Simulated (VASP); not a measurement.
Al3Pd: single point with PBE

Crystal: Al3Pd.

```xyz
4
Lattice="4.0261 -0.0218 -0.0222 -0.0218 3.9216 0.0237 -0.0222 0.0237 3.9853" Properties=species:S:1:pos:R:3 pbc="T T T"
Al   -0.0767    2.0162    2.0317
Al    2.0440    0.0194    1.9739
Al    1.8776    1.9734    0.0242
Pd    0.0379   -0.0046    0.0283
```

This cell differs from its parent crystal: atoms moved at random and the cell strained at random.

* Program: VASP 6.6.1
* Task: single point
* Functional: PBE
* Potentials or basis: VASP PAW PBE potentials, release 64 (Al, Pd)
* Cutoff: 520 eV
* k mesh: 8 × 8 × 8
* Occupations: gaussian, width 0.1 eV
* Spin: no spin polarisation

```yaml
Pressure: -0.9 GPa
Largest_force: 0.377 eV/Å
```

Forces in eV/Å, atoms in the order of the input:
```
Al   0.021 -0.113 -0.011
Al  -0.289  0.082  0.130
Al   0.368 -0.018 -0.080
Pd  -0.101  0.049 -0.039
```

Stress tensor (GPa, compression positive):
```
-1.77 -0.10  0.14
-0.10  0.21 -0.15
 0.14 -0.15 -1.05
```

Levels at points of the mesh, in eV from the Fermi level:
| k point | band 6 | band 7 | band 8 | band 9 | band 10 | band 11 | band 12 | band 13 |
| --- | --- | --- | --- | --- | --- | --- | --- | --- |
| (0.00, 0.00, 0.00) | -3.57 | -2.39 | -2.25 | -1.99 | 0.13 | 1.55 | 1.83 | 5.59 |
| (0.50, 0.00, 0.00) | -3.50 | -3.10 | 0.46 | 0.73 | 0.95 | 1.09 | 1.24 | 1.51 |
| (0.00, 0.50, 0.00) | -3.49 | -3.00 | 0.39 | 0.58 | 0.71 | 1.17 | 1.27 | 1.36 |
| (0.50, 0.50, 0.00) | -4.03 | -3.09 | -2.71 | -2.47 | 1.14 | 3.44 | 3.57 | 3.80 |
| (0.00, 0.00, 0.50) | -3.52 | -3.05 | 0.44 | 0.77 | 0.80 | 1.04 | 1.24 | 1.57 |
| (0.50, 0.00, 0.50) | -4.04 | -3.11 | -2.75 | -2.43 | 1.28 | 3.62 | 3.77 | 4.00 |
| (0.00, 0.50, 0.50) | -4.07 | -3.07 | -2.68 | -2.47 | 1.02 | 3.07 | 3.38 | 3.75 |
| (0.50, 0.50, 0.50) | -3.58 | -3.53 | -3.08 | -3.05 | -1.17 | -0.76 | -0.66 | -0.61 |

Run time: 3.2 min on 1 thread of Intel(R) Xeon(R) Platinum 8259CL CPU @ 2.50GHz (Skylake/Cascade Lake) (shared host), peak memory 0.37 GiB.

Caveat: the cell differs from its parent crystal (atoms moved at random and the cell strained at random).
